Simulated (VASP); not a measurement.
# Be3Te2S in VASP: further runs

Runs on Be3Te2S. Level: PBE. Tasks: single point, relaxation of cell and atoms.

All numbers are computed with VASP 6.6.1; they aren't measurements. Logs are shortened: lines on timing, memory, paths and dates and some standing lists are left out, and cuts for length are marked.

### Step 1. The cell of the first run

Symmetry: P6/mmm, No. 191, hexagonal system. The conventional cell has a = 5.214 Å, b = 5.214 Å, c = 7.852 Å, α = 90.00°, β = 90.00°, γ = 120.00°. Be (site symmetry 6mm) has 1 S at 1.86 Å and 1 Be at 2.07 Å within 2.5 Å. Be (site symmetry 6/mmm) has 2 Be at 2.07 Å within 2.7 Å. Within 4.0 Å of Te (site symmetry -6m2) lie 9 Be at 3.01 to 3.65 Å and 3 Te at 3.01 Å. S (site symmetry 6/mmm) has 2 Be at 1.86 Å within 2.5 Å.

The cell was generated, and may not be a known phase.

### Step 2. Single point, PBE

File INCAR:

```
ALGO = Normal
EDIFF = 1E-6
ENCUT = 600
GGA = PE
GGA_COMPAT = F
ISIF = 2
ISMEAR = 0
LASPH = T
LCHARG = T
LELF = T
LREAL = F
LVHAR = T
LWAVE = F
NBANDS = 21
NELM = 120
PREC = Accurate
SIGMA = 0.15
```

File KPOINTS:

```
k-points
0
Gamma
  3 3 2
```

File POSCAR:

```
Be3Te2S
1.0
    5.2135204541      0.0000000034      0.0000000000
   -2.6067602299      4.5150411547      0.0000000000
    0.0000000000      0.0000000000      7.8519550149
Be Te S
3 2 1
Direct
    0.0000000000      0.0000000000      0.7630657000
    0.0000000000      0.0000000000      0.2369343000
    0.0000000000      0.0000000000      0.5000000000
    0.3333333333      0.6666666667      0.5000000000
    0.6666666667      0.3333333333      0.5000000000
    0.0000000000      0.0000000000      0.0000000000
```

Potentials or basis: VASP PAW PBE potentials, release 64 (Be, Te, S).

Launch:

```sh
$ cat potpaw_PBE.64/Be/POTCAR potpaw_PBE.64/Te/POTCAR potpaw_PBE.64/S/POTCAR > POTCAR
$ mpirun -np 1 vasp_std > vasp.out
```

OUTCAR:

```text
EDIFF = 1E-6
   ENCUT = 600
   GGA = PE
   ISIF = 2
   ISMEAR = 0
   LASPH = T
   LREAL = F
   NELM = 120
   PREC = Accurate

 ion  position               nearest neighbor table
   1  0.000  0.000  0.763-   6 1.86   3 2.07
   2  0.000  0.000  0.237-   6 1.86   3 2.07
   3  0.000  0.000  0.500-   1 2.07   2 2.07   4 3.01   5 3.01   4 3.01   5 3.01   5 3.01   4 3.01

   4  0.333  0.667  0.500-   3 3.01   5 3.01   5 3.01   3 3.01   3 3.01   5 3.01
   5  0.667  0.333  0.500-   3 3.01   4 3.01   4 3.01   3 3.01   3 3.01   4 3.01
   6  0.000  0.000  0.000-   1 1.86   2 1.86

  LATTYP: Found a hexagonal cell.
 ALAT       =     5.2135204541
 C/A-ratio  =     1.5060754214

  Lattice vectors:

 A1 = (   5.2135204541,   0.0000000034,   0.0000000000)
 A2 = (  -2.6067602299,   4.5150411547,   0.0000000000)
 A3 = (   0.0000000000,   0.0000000000,   7.8519550149)

Analysis of symmetry for initial positions (statically):
=====================================================================
 Subroutine PRICEL returns:
 Original cell was already a primitive cell.

 Routine SETGRP: Setting up the symmetry group for a
 hexagonal supercell.

 Subroutine GETGRP returns: Found 24 space group operations
 (whereof 24 operations were pure point group operations)
 out of a pool of 24 trial point group operations.

The static configuration has the point symmetry D_6h.

Analysis of symmetry for dynamics (positions and initial velocities):
=====================================================================
 Subroutine PRICEL returns:
 Original cell was already a primitive cell.

 Routine SETGRP: Setting up the symmetry group for a
 hexagonal supercell.

 Subroutine GETGRP returns: Found 24 space group operations
 (whereof 24 operations were pure point group operations)
 out of a pool of 24 trial point group operations.

The dynamic configuration has the point symmetry D_6h.

 Subroutine INISYM returns: Found 24 space group operations
 (whereof 24 operations are pure point group operations),
 and found     1 'primitive' translations

----------------------------------------------------------------------------------------

                                     Primitive cell

  volume of cell :     184.8292

  direct lattice vectors                    reciprocal lattice vectors
     5.213520454  0.000000003  0.000000000     0.191808972  0.110740962  0.000000000
    -2.606760230  4.515041155  0.000000000    -0.000000000  0.221481923  0.000000000
     0.000000000  0.000000000  7.851955015     0.000000000  0.000000000  0.127356817

  length of vectors
     5.213520454  5.213520454  7.851955015     0.221481923  0.221481923  0.127356817

  position of ions in fractional coordinates (direct lattice)
     0.000000000  0.000000000  0.763065700
     0.000000000  0.000000000  0.236934300
     0.000000000  0.000000000  0.500000000
     0.333333333  0.666666667  0.500000000
     0.666666667  0.333333333  0.500000000
     0.000000000  0.000000000  0.000000000

  ion indices of the primitive-cell ions
   primitive index   ion index
                 1           1
                 2           2
                 3           3
                 4           4
                 5           5
                 6           6

----------------------------------------------------------------------------------------

 KPOINTS: k-points

Automatic generation of k-mesh.
 Grid dimensions read from file:
 generate k-points for:    3    3    2

 Generating k-lattice:

  Cartesian coordinates                     Fractional coordinates (reciprocal lattice)
     0.063936324  0.036913654  0.000000000     0.333333333 -0.000000000  0.000000000
    -0.000000000  0.073827308  0.000000000     0.000000000  0.333333333  0.000000000
     0.000000000  0.000000000  0.063678409     0.000000000  0.000000000  0.500000000

  Length of vectors
     0.073827308  0.073827308  0.063678409

  Shift w.r.t. Gamma in fractional coordinates (k-lattice)
     0.000000000  0.000000000  0.000000000

 Subroutine IBZKPT returns following result:
 ===========================================

 Found      6 irreducible k-points:

 Following reciprocal coordinates:
            Coordinates               Weight
  0.000000  0.000000  0.000000      1.000000
  0.333333  0.000000  0.000000      6.000000
  0.333333  0.333333  0.000000      2.000000
  0.000000  0.000000  0.500000      1.000000
  0.333333  0.000000  0.500000      6.000000
  0.333333  0.333333  0.500000      2.000000
   k-points           NKPTS =      6   k-points in BZ     NKDIM =      6   number of bands    NBANDS=     21
   number of dos      NEDOS =    301   number of ions     NIONS =      6
   total plane-waves  NPLWV = 112896
   dimension x,y,z NGX =    42 NGY =   42 NGZ =   64
   dimension x,y,z NGXF=    84 NGYF=   84 NGZF=  128
   ions per type =               3   2   1
   NGX,Y,Z   is equivalent  to a cutoff of  13.39, 13.39, 13.55 a.u.
   NGXF,Y,Z  is equivalent  to a cutoff of  26.79, 26.79, 27.10 a.u.
 SYSTEM =  unknown system
   PREC   = accura    normal or accurate (medium, high low for compatibility)
   ISTART =      0    job   : 0-new  1-cont  2-samecut
   ICHARG =      2    charge: 1-file 2-atom 10-const
   ISPIN  =      1    spin polarized calculation?
   LNONCOLLINEAR =      F non collinear calculations
   LSORBIT =      F    spin-orbit coupling
   LASPH  =      T    aspherical Exc in radial PAW
   ENCUT  =  600.0 eV  44.10 Ry    6.64 a.u.  10.41 10.41 15.68*2*pi/ulx,y,z
   NELM   =    120;   NELMIN=  2; NELMDL= -5     # of ELM steps
   EDIFF  = 0.1E-05   stopping-criterion for ELM
   LREAL  =      F    real-space projection
   EDIFFG = 0.1E-04   stopping-criterion for IOM
   NSW    =      0    number of steps for IOM
   IBRION =     -1    ionic relax: 0-MD 1-quasi-New 2-CG
   NFREE  =      0    steps in history (QN), initial steepest desc. (CG)
   ISIF   =      2    stress and relaxation
   ISYM   =      2    0-nonsym 1-usesym 2-fastsym
   POTIM  = 0.5000    time-step for ionic-motion
   TEBEG  =    0.0;   TEEND  =   0.0 temperature during run
   PSTRESS=    0.0 pullay stress
   NELECT =      24.0000    total number of electrons
   NUPDOWN=      -1.0000    fix difference up-down
   EMIN   =  10.00;   EMAX   =-10.00  energy-range for DOS
   EFERMI =   0.00;   METHOD = LEGACY
   ISMEAR =     0;   SIGMA  =   0.15  broadening in eV -4-tet -1-fermi 0-gaus
   EFERMI_NEDOS =   21; number of points for ismear=-14 and -15
   IALGO  =     38    algorithm
   IMIX   =      4    mixing-type and parameters
     AMIX     =   0.40;   BMIX     =  1.00
     AMIX_MAG =   1.60;   BMIX_MAG =  1.00
  volume/ion in A,a.u.               =      30.80       207.88
  Fermi-wavevector in a.u.,A,eV,Ry     =   0.829001  1.566585  9.350504  0.687243
  Thomas-Fermi vector in A             =   1.941473
   LORBIT       =      0    0 simple, 1 ext, 2 COOP (PROOUT), +10 PAW based schemes
   GGA     = PE    functional components
   LHFCALC =     F    Hartree Fock is set to
   AEXX    =    0.0000 exact exchange contribution
   IVDW    =     0    specifies the selected vdW correction
   LEPSILON=     F    determine dielectric tensor
   LRPA    =     F    only Hartree local field effects (RPA)
 non-spin polarized calculation
 Gauss-broadening in eV      SIGMA  =   0.15
  energy-cutoff  :      600.00
  volume of cell :      184.83
 maximum number of plane-waves:      6212
 NGX is ok and might be reduce to    42

 number of electron      23.9999999 magnetization

 Free energy of the ion-electron system (eV)
  ---------------------------------------------------
  ext. energy  EPLUGINS =         0.00000000
  ---------------------------------------------------
  free energy    TOTEN  =       -18.46624382 eV

  energy without entropy =      -18.41685730  energy(sigma->0) =      -18.44155056

 E-fermi :   1.3622     XC(G=0):  -7.1805

 val. band max:        1.3448846665   @ k =   0.3333   0.0000   0.0000
 cond. band min:       1.8142367015   @ k =   0.3333   0.0000   0.5000
 fundamental gap:      0.4693520350
 Fermi energy:         1.3621779586

 k-point     1 :       0.0000    0.0000    0.0000
  band No.  band energies     occupation
      1     -11.4016      2.00000
      2     -10.7537      2.00000
      3      -7.3345      2.00000
      4      -3.6479      2.00000
      5      -2.5496      2.00000
      6      -2.5496      2.00000
      7      -2.0192      2.00000
      8      -0.7889      2.00000
      9      -0.6855      2.00000
     10      -0.6855      2.00000
     11       0.1929      2.00000
     12       0.1929      2.00000
     13       1.8454      0.00001
     14       1.9783      0.00000
     15       4.2308      0.00000
     16       4.3384      0.00000
     17       4.3384      0.00000
     18       7.2187      0.00000
     19       7.5028      0.00000
     20       7.5028      0.00000
     21       7.6706      0.00000

 k-point     2 :       0.3333    0.0000    0.0000
  band No.  band energies     occupation
      1     -10.8394      2.00000
      2     -10.7203      2.00000
      3      -8.7021      2.00000
      4      -3.4858      2.00000
      5      -3.4191      2.00000
      6      -3.1325      2.00000
      7      -1.5054      2.00000
      8      -0.4578      2.00000
      9      -0.1823      2.00000
     10       0.1287      2.00000
     11       0.3784      2.00000
     12       1.3449      1.12952
     13       1.9139      0.00000
     14       2.9640      0.00000
     15       3.9345      0.00000
     16       4.7957      0.00000
     17       4.9700      0.00000
     18       5.3190      0.00000
     19       5.9763      0.00000
     20       7.0603      0.00000
     21       7.6650      0.00000

 k-point     3 :       0.3333    0.3333    0.0000
  band No.  band energies     occupation
      1     -10.7430      2.00000
      2      -9.8843      2.00000
      3      -9.8843      2.00000
      4      -4.7630      2.00000
      5      -3.4158      2.00000
      6      -0.5784      2.00000
      7      -0.5784      2.00000
      8      -0.4535      2.00000
      9      -0.4535      2.00000
     10       0.0066      2.00000
     11       0.0066      2.00000
     12       0.1750      2.00000
     13       0.5904      2.00000
     14       4.6571      0.00000
     15       4.8569      0.00000
     16       4.8569      0.00000
     17       5.6462      0.00000
     18       5.6462      0.00000
     19       5.8801      0.00000
     20       7.0762      0.00000
     21       7.0762      0.00000

 k-point     4 :       0.0000    0.0000    0.5000
  band No.  band energies     occupation
      1     -11.3936      2.00000
      2     -10.7657      2.00000
      3      -7.3344      2.00000
      4      -3.4365      2.00000
      5      -2.5492      2.00000
      6      -2.5492      2.00000
      7      -2.4337      2.00000
      8      -0.6165      2.00000
      9      -0.4579      2.00000
     10      -0.4579      2.00000
     11      -0.1579      2.00000
     12      -0.1579      2.00000
     13       1.8399      0.00001
     14       1.8944      0.00000
     15       5.4638      0.00000
     16       5.5894      0.00000
     17       5.5894      0.00000
     18       5.9001      0.00000
     19       5.9001      0.00000
     20       6.0715      0.00000
     21       7.4294      0.00000

 k-point     5 :       0.3333    0.0000    0.5000
  band No.  band energies     occupation
      1     -10.8105      2.00000
      2     -10.7503      2.00000
      3      -8.7026      2.00000
      4      -3.6007      2.00000
      5      -3.4119      2.00000
      6      -2.8552      2.00000
      7      -1.7852      2.00000
      8      -0.4240      2.00000
      9      -0.2272      2.00000
     10       0.1222      2.00000
     11       0.5336      2.00000
     12       1.2843      1.53713
     13       1.8142      0.00002
     14       2.9564      0.00000
     15       4.0046      0.00000
     16       5.0111      0.00000
     17       5.2432      0.00000
     18       5.7137      0.00000
     19       6.7412      0.00000
     20       6.9696      0.00000
     21       7.0879      0.00000

 k-point     6 :       0.3333    0.3333    0.5000
  band No.  band energies     occupation
      1     -10.7426      2.00000
      2      -9.8841      2.00000
      3      -9.8841      2.00000
      4      -4.8263      2.00000
      5      -3.2621      2.00000
      6      -0.8784      2.00000
      7      -0.8784      2.00000
      8      -0.2351      2.00000
      9      -0.2351      2.00000
     10      -0.1251      2.00000
     11       0.1869      2.00000
     12       0.1869      2.00000
     13       0.6874      2.00000
     14       4.2930      0.00000
     15       4.2930      0.00000
     16       4.6572      0.00000
     17       6.5903      0.00000
     18       6.5903      0.00000
     19       6.9242      0.00000
     20       6.9242      0.00000
     21       7.2541      0.00000

------------------------ aborting loop because EDIFF is reached ----------------------------------------

  FORCE on cell =-STRESS in cart. coord.  units (eV):
  Direction    XX          YY          ZZ          XY          YZ          ZX
  --------------------------------------------------------------------------------------
  -------------------------------------------------------------------------------------
  Total        0.3703326      0.3703326      0.0655323      0.0000000      0.0000000      0.0000000
  in kB        3.2101990      3.2101990      0.5680613      0.0000000      0.0000000      0.0000000
  external PRESSURE =       2.3294864 kB  Pullay stress =       0.0000000 kB

 VOLUME and BASIS-vectors are now :
 -----------------------------------------------------------------------------
  energy-cutoff  :      600.00
  volume of cell :      184.83
      direct lattice vectors                 reciprocal lattice vectors
     5.213520454  0.000000003  0.000000000     0.191808972  0.110740962  0.000000000
    -2.606760230  4.515041155  0.000000000    -0.000000000  0.221481923  0.000000000
     0.000000000  0.000000000  7.851955015     0.000000000  0.000000000  0.127356817

 POSITION                                       TOTAL-FORCE (eV/Angst)
 -----------------------------------------------------------------------------------
      0.00000      0.00000      5.99156        -0.000000     -0.000000      0.005947
      0.00000      0.00000      1.86040         0.000000      0.000000     -0.005947
      0.00000      0.00000      3.92598        -0.000000     -0.000000      0.000000
     -0.00000      3.01003      3.92598         0.000000     -0.000000      0.000000
      2.60676      1.50501      3.92598        -0.000000      0.000000     -0.000000
      0.00000      0.00000      0.00000        -0.000000     -0.000000      0.000000
 -----------------------------------------------------------------------------------
    total drift:                               -0.000000     -0.000000      0.000000

  FREE ENERGIE OF THE ION-ELECTRON SYSTEM (eV)
  ---------------------------------------------------
  free  energy   TOTEN  =       -18.4662438245 eV

  energy  without entropy=      -18.4168572992  energy(sigma->0) =      -18.44155056
```

Run time: 60 s. Hardware: 1 thread of Intel Xeon (Emerald Rapids), shared host; peak memory 0.32 GiB.

What came out:

```yaml
Free_energy: -18.4662 eV
Pressure: 0.2 GPa
Largest_force: 0.006 eV/Å
Band_gap_on_the_k_mesh: zero (bands 12 and 13 overlap by 0.75 eV)
```

Forces on the atoms (eV/Å):
```
Be   0.000  0.000  0.006
Be   0.000  0.000 -0.006
Be   0.000  0.000  0.000
Te   0.000  0.000  0.000
Te   0.000  0.000  0.000
S    0.000  0.000  0.000
```

Stress tensor (GPa, compression positive):
```
0.32 0.00 0.00
0.00 0.32 0.00
0.00 0.00 0.06
```

Caveat: the k points lie up to 0.46 Å⁻¹ apart, too coarse for converged energies and pressures of a metal; semilocal functionals underestimate gaps, and a narrow one can read as zero; spin-orbit coupling is left out, which moves the levels of the heavy elements.

### Step 3. Relaxation of cell and atoms, PBE

This run uses another cell than the first one, of 18.44 Å³/atom.

File INCAR:

```
PREC     = Accurate       # precision mode
ENCUT    = 600            # plane-wave cutoff, eV
EDIFF    = 1E-7           # SCF threshold, eV
ISMEAR   = 0              # smearing method
SIGMA    = 0.15           # smearing width, eV
LREAL    = False          # projectors in reciprocal space
LASPH    = True           # aspherical terms in the spheres
NELM     = 120            # most SCF steps
ALGO     = Normal         # electronic algorithm
ISIF     = 3              # what is computed and relaxed
LWAVE    = False          # write WAVECAR
LCHARG   = False          # write CHGCAR
GGA      = PE             # functional
IBRION   = 2              # ionic algorithm
NSW      = 36             # ionic steps
EDIFFG   = -0.08          # ionic threshold
GGA_COMPAT= False        
NELMIN   = 4
```

File KPOINTS:

```
regular mesh
0
Gamma
  2 2 4
```

File POSCAR:

```
Be3Te2S
1.0
    3.0375215400     -5.2552698600      0.0000000000
    3.0375215400      5.2552698600      0.0000000000
   -0.0229827200      0.0000000000      3.4657827600
Be Te S
3 2 1
Direct
    0.0000000000      0.5000000000      0.5000000000
    0.5000000000      0.0000000000      0.5000000000
    0.5000000000      0.5000000000      0.5000000000
    0.6680000000      0.3320000000      0.0000000000
    0.3320000000      0.6680000000      0.0000000000
    0.0000000000      0.0000000000      0.0000000000
```

Potentials or basis: VASP PAW PBE potentials, release 64 (Be, Te, S).

Launch:

```sh
$ cat potpaw_PBE.64/Be/POTCAR potpaw_PBE.64/Te/POTCAR potpaw_PBE.64/S/POTCAR > POTCAR
$ mpirun -np 1 vasp_std > vasp.out
```

Run time: 2.4 min. Hardware: 1 thread of Intel Xeon (Emerald Rapids), shared host; peak memory 0.26 GiB.

Results (log left out):

```
Free energy                           : -17.2489 eV
Relaxed volume                        : 20.76 Å³/atom
Relaxed cell                          : a = 6.453 Å, b = 6.453 Å, c = 3.441 Å, α = 90.22°, β = 90.22°, γ = 119.62°
Space group after relaxing (to 0.1 Å) : P6/mmm (No. 191)
Energy gained by relaxing             : 47.8 meV/atom
Ionic steps                           : 7
Pressure after relaxing               : -0.1 GPa
Largest force after relaxing          : 0.017 eV/Å
Band gap on the k mesh                : zero (bands 12 and 13 overlap by 1.18 eV)
```

Forces on the atoms (eV/Å):
```
Be   0.000  0.000  0.000
Be   0.000  0.000  0.000
Be   0.000  0.000  0.000
Te   0.000 -0.017  0.000
Te   0.000  0.017  0.000
S    0.000  0.000  0.000
```

Stress tensor (GPa, compression positive):
```
-0.12  0.00 -0.01
 0.00 -0.01  0.00
-0.01  0.00 -0.27
```

The path:
```
step  energy change (eV)  largest force (eV/Å)  pressure (GPa)  volume (Å³)
   1              0.0000                0.1251            5.76       110.65
   2             -0.2267                0.0243            0.25       121.59
   3             -0.2325                0.0061           -0.83       124.57
   4             -0.2329                0.0092           -0.63       124.00
   5             -0.2801                0.0099           -0.32       124.40
   6             -0.2848                0.0224            0.06       124.63
   7             -0.2868                0.0174           -0.13       124.54
```

Final structure:
```
Be Te S
1.0
     3.24486   -5.57743   -0.00094
     3.24486    5.57743   -0.00094
    -0.02560    0.00000    3.44081
Be Te S
3 2 1
Direct
  0.00000 0.50000 0.50000
  0.50000 0.00000 0.50000
  0.50000 0.50000 0.50000
  0.66712 0.33288 0.00000
  0.33288 0.66712 0.00000
  0.00000 0.00000 0.00000
```

Levels at points of the mesh, in eV from the Fermi level:
```
           k point  band 10  band 11  band 12  band 13  band 14  band 15
(0.00, 0.00, 0.00)    -0.53     0.19     1.01     1.62     3.37     3.40
(0.50, 0.00, 0.00)    -0.95    -0.89     0.86     0.94     2.56     2.66
(0.50, 0.50, 0.00)    -0.92    -0.90     0.93     0.93     2.51     2.65
(0.00, 0.00, 0.50)    -1.92    -1.10    -1.06     0.12     0.15     0.63
(0.50, 0.00, 0.50)    -1.49    -0.76    -0.33    -0.18    -0.11     0.71
(0.50, 0.50, 0.50)    -1.52    -0.76    -0.31    -0.15    -0.10     0.74
```

Caveat: the k points lie up to 0.56 Å⁻¹ apart in the final cell, too coarse for converged energies and pressures of a metal; spin-orbit coupling is left out, which moves the levels of the heavy elements.

(Continued in part 2 of 2.)

The gap in the log of VASP goes by the Fermi energy; the results here count the filled bands.